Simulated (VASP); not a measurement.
# Cu in VASP: relaxation of the atoms with PBE+D3(BJ)

Aim: the relaxation of the atoms of Cu with PBE+D3(BJ).

Program: VASP 6.6.1. These are calculated values, not measurements. Logs are shortened: lines on timing, memory, paths and dates and some standing lists are left out, and cuts for length are marked.

### Step 1. The cell of the first run

The cell holds a slab with vacuum, 16 atoms: a = 5.039 Å, b = 5.039 Å, c = 21.345 Å, α = 90.00°, β = 90.00°, γ = 90.00°.

### Step 2. Relaxation of the atoms, PBE+D3(BJ)

INCAR

```
PREC = Accurate
ENCUT = 520
EDIFF = 1E-6
ISMEAR = 0
SIGMA = 0.1
LREAL = Auto
LASPH = T
NELM = 100
ALGO = Normal
ISIF = 2
LWAVE = F
LCHARG = F
LDIPOL = T
IDIPOL = 3
DIPOL = 0.5 0.5 0.500
GGA = PE
IVDW = 12
IBRION = 2
NSW = 90
EDIFFG = -0.03
LUSENCCL = F
```

KPOINTS

```
regular mesh
0
Gamma
  4 4 1
```

POSCAR

```
Cu
1.0
    5.0393684365      0.0000000000      0.0000000000
    0.0000000000      5.0393684365      0.0000000000
    0.0000000000      0.0000000000     21.3450573915
Cu
16
Selective dynamics
Direct
    0.2500000000      0.2500000000      0.3747940262  F F F
    0.2500000000      0.7500000000      0.3747940262  F F F
    0.7500000000      0.2500000000      0.3747940262  F F F
    0.7500000000      0.7500000000      0.3747940262  F F F
    0.5000000000      0.5000000000      0.4582646754  F F F
    0.5000000000      0.0000000000      0.4582646754  F F F
    0.0000000000      0.5000000000      0.4582646754  F F F
    0.0000000000      0.0000000000      0.4582646754  F F F
    0.7500000000      0.7500000000      0.5417353246  T T T
    0.7500000000      0.2500000000      0.5417353246  T T T
    0.2500000000      0.7500000000      0.5417353246  T T T
    0.2500000000      0.2500000000      0.5417353246  T T T
    0.0000000000      0.0000000000      0.6252059738  T T T
    0.0000000000      0.5000000000      0.6252059738  T T T
    0.5000000000      0.0000000000      0.6252059738  T T T
    0.5000000000      0.5000000000      0.6252059738  T T T
```

Potentials or basis: VASP PAW PBE potentials, release 64 (Cu).

The run is started by

```bash
> cat potpaw_PBE.64/Cu/POTCAR > POTCAR
> mpirun -np 1 vasp_std > vasp.out
```

OUTCAR:

```text
PREC = Accurate
   ENCUT = 520
   EDIFF = 1E-6
   ISMEAR = 0
   LREAL = Auto
   LASPH = T
   NELM = 100
   ISIF = 2
   GGA = PE
   IVDW = 12
   IBRION = 2
   NSW = 90
   EDIFFG = -0.03
 IVDW          = 12

 ion  position               nearest neighbor table
   1  0.250  0.250  0.375-   2 2.52   3 2.52   2 2.52   3 2.52   7 2.52   8 2.52   5 2.52   6 2.52

   2  0.250  0.750  0.375-   1 2.52   4 2.52   1 2.52   4 2.52   7 2.52   8 2.52   5 2.52   6 2.52

   3  0.750  0.250  0.375-   1 2.52   4 2.52   4 2.52   1 2.52   7 2.52   8 2.52   5 2.52   6 2.52
[... 23 lines left out ...]
  15  0.500  0.000  0.625-  13 2.52  16 2.52  16 2.52  13 2.52   9 2.52  10 2.52  11 2.52  12 2.52

  16  0.500  0.500  0.625-  14 2.52  15 2.52  15 2.52  14 2.52   9 2.52  10 2.52  11 2.52  12 2.52

  LATTYP: Found a simple tetragonal cell.
 ALAT       =     5.0393684365
 C/A-ratio  =     4.2356612065

  Lattice vectors:

 A1 = (   5.0393684365,   0.0000000000,   0.0000000000)
 A2 = (   0.0000000000,   5.0393684365,   0.0000000000)
 A3 = (   0.0000000000,   0.0000000000,  21.3450573915)

Analysis of symmetry for initial positions (statically):
=====================================================================
 Subroutine PRICEL returns following result:

  LATTYP: Found a simple tetragonal cell.
 ALAT       =     2.5196842183
 C/A-ratio  =     8.4713224129

  Lattice vectors:

 A1 = (   2.5196842183,   0.0000000000,   0.0000000000)
 A2 = (   0.0000000000,   2.5196842183,   0.0000000000)
 A3 = (   0.0000000000,   0.0000000000,  21.3450573915)

   4 primitive cells build up your supercell.

 Routine SETGRP: Setting up the symmetry group for a
 simple tetragonal supercell.

 Subroutine GETGRP returns: Found 16 space group operations
 (whereof  8 operations were pure point group operations)
 out of a pool of 16 trial point group operations.

The static configuration has the point symmetry C_4v.
 The point group associated with its full space group is D_4h.

Analysis of symmetry for dynamics (positions and initial velocities):
=====================================================================
 Subroutine PRICEL returns following result:

  LATTYP: Found a simple tetragonal cell.
 ALAT       =     2.5196842183
 C/A-ratio  =     8.4713224129

  Lattice vectors:

 A1 = (   2.5196842183,   0.0000000000,   0.0000000000)
 A2 = (   0.0000000000,   2.5196842183,   0.0000000000)
 A3 = (   0.0000000000,   0.0000000000,  21.3450573915)

   4 primitive cells build up your supercell.

 Routine SETGRP: Setting up the symmetry group for a
 simple tetragonal supercell.

 Subroutine GETGRP returns: Found 16 space group operations
 (whereof  8 operations were pure point group operations)
 out of a pool of 16 trial point group operations.

The dynamic configuration has the point symmetry C_4v.
 The point group associated with its full space group is D_4h.

Analysis of constrained symmetry for selective dynamics:
=====================================================================
 Subroutine PRICEL returns following result:

  LATTYP: Found a simple tetragonal cell.
 ALAT       =     2.5196842183
 C/A-ratio  =     8.4713224129

  Lattice vectors:

 A1 = (   2.5196842183,   0.0000000000,   0.0000000000)
 A2 = (   0.0000000000,   2.5196842183,   0.0000000000)
 A3 = (   0.0000000000,   0.0000000000,  21.3450573915)

   4 primitive cells build up your supercell.

 Routine SETGRP: Setting up the symmetry group for a
 simple tetragonal supercell.

 Subroutine GETGRP returns: Found  8 space group operations
 (whereof  8 operations were pure point group operations)
 out of a pool of 16 trial point group operations.

The constrained configuration has the point symmetry C_4v.

 Subroutine INISYM returns: Found  8 space group operations
 (whereof  8 operations are pure point group operations),
 and found     4 'primitive' translations

----------------------------------------------------------------------------------------

                                     Primitive cell

  volume of cell :     135.5157

  direct lattice vectors                    reciprocal lattice vectors
     2.519684218  0.000000000  0.000000000     0.396875129  0.000000000  0.000000000
     0.000000000  2.519684218  0.000000000     0.000000000  0.396875129  0.000000000
     0.000000000  0.000000000 21.345057391     0.000000000  0.000000000  0.046849253

  length of vectors
     2.519684218  2.519684218 21.345057391     0.396875129  0.396875129  0.046849253

  position of ions in fractional coordinates (direct lattice)
     0.500000000  0.500000000  0.374794026
     0.000000000  0.000000000  0.458264675
     0.500000000  0.500000000  0.541735325
     0.000000000  0.000000000  0.625205974

  ion indices of the primitive-cell ions
   primitive index   ion index
                 1           1
                 2           5
                 3          12
                 4          13

----------------------------------------------------------------------------------------

 KPOINTS: regular mesh

Automatic generation of k-mesh.
 Grid dimensions read from file:
 generate k-points for:    4    4    1

 Generating k-lattice:

  Cartesian coordinates                     Fractional coordinates (reciprocal lattice)
     0.049609391  0.000000000  0.000000000     0.250000000  0.000000000  0.000000000
     0.000000000  0.049609391  0.000000000     0.000000000  0.250000000  0.000000000
     0.000000000  0.000000000  0.046849253     0.000000000  0.000000000  1.000000000

  Length of vectors
     0.049609391  0.049609391  0.046849253

  Shift w.r.t. Gamma in fractional coordinates (k-lattice)
     0.000000000  0.000000000  0.000000000

 Subroutine IBZKPT returns following result:
 ===========================================

 Found      6 irreducible k-points:

 Following reciprocal coordinates:
            Coordinates               Weight
  0.000000  0.000000  0.000000      1.000000
  0.250000  0.000000  0.000000      4.000000
  0.500000  0.000000  0.000000      2.000000
  0.250000  0.250000  0.000000      4.000000
  0.500000  0.250000  0.000000      4.000000
  0.500000  0.500000  0.000000      1.000000
   k-points           NKPTS =      6   k-points in BZ     NKDIM =      6   number of bands    NBANDS=    105
   number of dos      NEDOS =    301   number of ions     NIONS =     16
   total plane-waves  NPLWV = 256000
   dimension x,y,z NGX =    40 NGY =   40 NGZ =  160
   dimension x,y,z NGXF=    80 NGYF=   80 NGZF=  320
   ions per type =              16
   NGX,Y,Z   is equivalent  to a cutoff of  13.20, 13.20, 12.46 a.u.
   NGXF,Y,Z  is equivalent  to a cutoff of  26.39, 26.39, 24.92 a.u.
 SYSTEM =  unknown system
   PREC   = accura    normal or accurate (medium, high low for compatibility)
   ISTART =      0    job   : 0-new  1-cont  2-samecut
   ICHARG =      2    charge: 1-file 2-atom 10-const
   ISPIN  =      1    spin polarized calculation?
   LNONCOLLINEAR =      F non collinear calculations
   LSORBIT =      F    spin-orbit coupling
   LASPH  =      T    aspherical Exc in radial PAW
   ENCUT  =  520.0 eV  38.22 Ry    6.18 a.u.   9.37  9.37 39.69*2*pi/ulx,y,z
   NELM   =    100;   NELMIN=  2; NELMDL= -5     # of ELM steps
   EDIFF  = 0.1E-05   stopping-criterion for ELM
   LREAL  =      T    real-space projection
   EDIFFG = -.3E-01   stopping-criterion for IOM
   NSW    =     90    number of steps for IOM
   IBRION =      2    ionic relax: 0-MD 1-quasi-New 2-CG
   NFREE  =      1    steps in history (QN), initial steepest desc. (CG)
   ISIF   =      2    stress and relaxation
   ISYM   =      2    0-nonsym 1-usesym 2-fastsym
   POTIM  = 0.5000    time-step for ionic-motion
   TEBEG  =    0.0;   TEEND  =   0.0 temperature during run
   PSTRESS=    0.0 pullay stress
   NELECT =     176.0000    total number of electrons
   NUPDOWN=      -1.0000    fix difference up-down
   EMIN   =  10.00;   EMAX   =-10.00  energy-range for DOS
   EFERMI =   0.00;   METHOD = LEGACY
   ISMEAR =     0;   SIGMA  =   0.10  broadening in eV -4-tet -1-fermi 0-gaus
   EFERMI_NEDOS =   21; number of points for ismear=-14 and -15
   IALGO  =     38    algorithm
   IMIX   =      4    mixing-type and parameters
     AMIX     =   0.40;   BMIX     =  1.00
     AMIX_MAG =   1.60;   BMIX_MAG =  1.00
  volume/ion in A,a.u.               =      33.88       228.63
  Fermi-wavevector in a.u.,A,eV,Ry     =   1.125199  2.126317 17.225955  1.266072
  Thomas-Fermi vector in A             =   2.261874
   LORBIT       =      0    0 simple, 1 ext, 2 COOP (PROOUT), +10 PAW based schemes
   GGA     = PE    functional components
   LHFCALC =     F    Hartree Fock is set to
   AEXX    =    0.0000 exact exchange contribution
   IVDW    =    12    specifies the selected vdW correction
   LEPSILON=     F    determine dielectric tensor
   LRPA    =     F    only Hartree local field effects (RPA)
 conjugate gradient relaxation of ions
 non-spin polarized calculation
 Gauss-broadening in eV      SIGMA  =   0.10
  energy-cutoff  :      520.00
  volume of cell :      542.06
 maximum number of plane-waves:     14637
 NGX is ok and might be reduce to    40

--------------------------------------- Ionic step        1  -------------------------------------------

 number of electron     176.0000017 magnetization

 Free energy of the ion-electron system (eV)
  ---------------------------------------------------
  ext. energy  EPLUGINS =         0.00000000
  ---------------------------------------------------
  free energy    TOTEN  =       -54.68018432 eV

  energy without entropy =      -54.62577160  energy(sigma->0) =      -54.65297796

------------------------ aborting loop because EDIFF is reached ----------------------------------------

 Edisp (eV)   -6.72331

 E8    (eV) :    -3.0112
[... 255 lines left out ...]
  FREE ENERGIE OF THE ION-ELECTRON SYSTEM (eV)
  ---------------------------------------------------
  free  energy   TOTEN  =       -61.4182152928 eV

  energy  without entropy=      -61.3674577666  energy(sigma->0) =      -61.39283653

 dipolmoment           0.000000      0.000000     -0.000486 electrons x Angstroem

--------------------------------------- Ionic step        6  -------------------------------------------

 number of electron     176.0000020 magnetization

 dipolmoment           0.000000      0.000000      0.000156 electrons x Angstroem

 Free energy of the ion-electron system (eV)
  ---------------------------------------------------
  ext. energy  EPLUGINS =         0.00000000
  ---------------------------------------------------
  free energy    TOTEN  =       -54.73716360 eV

  energy without entropy =      -54.68740017  energy(sigma->0) =      -54.71228189

 E-fermi :  -0.2372     XC(G=0):  -5.2823

 val. band max:       -0.2576040779   @ k =   0.0000   0.0000   0.0000
 cond. band min:      -0.1766844364   @ k =   0.2500   0.0000   0.0000
 fundamental gap:      0.0809196415
 Fermi energy:        -0.2372466843

 k-point     1 :       0.0000    0.0000    0.0000
  band No.  band energies     occupation
      1      -9.2096      2.00000
      2      -7.5411      2.00000
      3      -5.5507      2.00000
      4      -5.2974      2.00000
      5      -5.2974      2.00000
      6      -5.2923      2.00000
[... 607 lines left out ...]
     99       4.8298      0.00000
    100       4.8298      0.00000
 [bands above 100 left out]

------------------------ aborting loop because EDIFF is reached ----------------------------------------

 vacuum level on the upper side and lower side of the slab       (xc-potential included)        -0.252        -0.241

 Edisp (eV)   -6.68254

 E8    (eV) :    -2.9911

  FORCE on cell =-STRESS in cart. coord.  units (eV):
  Direction    XX          YY          ZZ          XY          YZ          ZX
  --------------------------------------------------------------------------------------
  -------------------------------------------------------------------------------------
  Total      -5.19016    -5.19016    -0.56660     0.00000    -0.00000     0.00000
  in kB     -15.34057   -15.34057    -1.67469     0.00000    -0.00000     0.00000
  external pressure =      -10.79 kB  Pullay stress =        0.00 kB
[... 31 lines left out ...]
  FREE ENERGIE OF THE ION-ELECTRON SYSTEM (eV)
  ---------------------------------------------------
  free  energy   TOTEN  =       -61.4197025673 eV

  energy  without entropy=      -61.3699391388  energy(sigma->0) =      -61.39482085

 reached required accuracy - stopping structural energy minimisation

 vacuum level on the upper side and lower side of the slab         4.016         4.027
```

Run time: 12 min. Hardware: 1 × NVIDIA H100 80GB with 1 thread of AMD EPYC 7R13 (Zen 3), shared host; peak memory 1.6 GiB.

Results:

- Free energy: -61.4197 eV
- Energy gained by relaxing: 1.0 meV/atom
- Ionic steps: 6
- Band gap on the k mesh: zero (bands 88 and 89 overlap by 0.93 eV)
- Dispersion energy per atom: -0.418 eV

The path:
```csv
step,energy change (eV),largest force on free atoms (eV/Å),pressure (GPa)
1,0.0000,0.2209,-0.78
2,-0.0074,0.1232,-0.76
3,-0.0103,0.0781,-0.75
4,-0.0117,0.0685,-0.81
5,-0.0147,0.0394,-0.90
6,-0.0162,0.0150,-1.08
```

Final structure:
```
Cu
1.0
     5.03937    0.00000    0.00000
     0.00000    5.03937    0.00000
     0.00000    0.00000   21.34506
Cu
16
Direct
  0.25000 0.25000 0.37479
  0.25000 0.75000 0.37479
  0.75000 0.25000 0.37479
  0.75000 0.75000 0.37479
  0.50000 0.50000 0.45826
  0.50000 0.00000 0.45826
  0.00000 0.50000 0.45826
  0.00000 0.00000 0.45826
  0.75000 0.75000 0.54389
  0.75000 0.25000 0.54389
  0.25000 0.75000 0.54389
  0.25000 0.25000 0.54389
  0.00000 0.00000 0.62710
  0.00000 0.50000 0.62710
  0.50000 0.00000 0.62710
  0.50000 0.50000 0.62710
```

The gap in the log of VASP goes by the Fermi energy; the results here count the filled bands.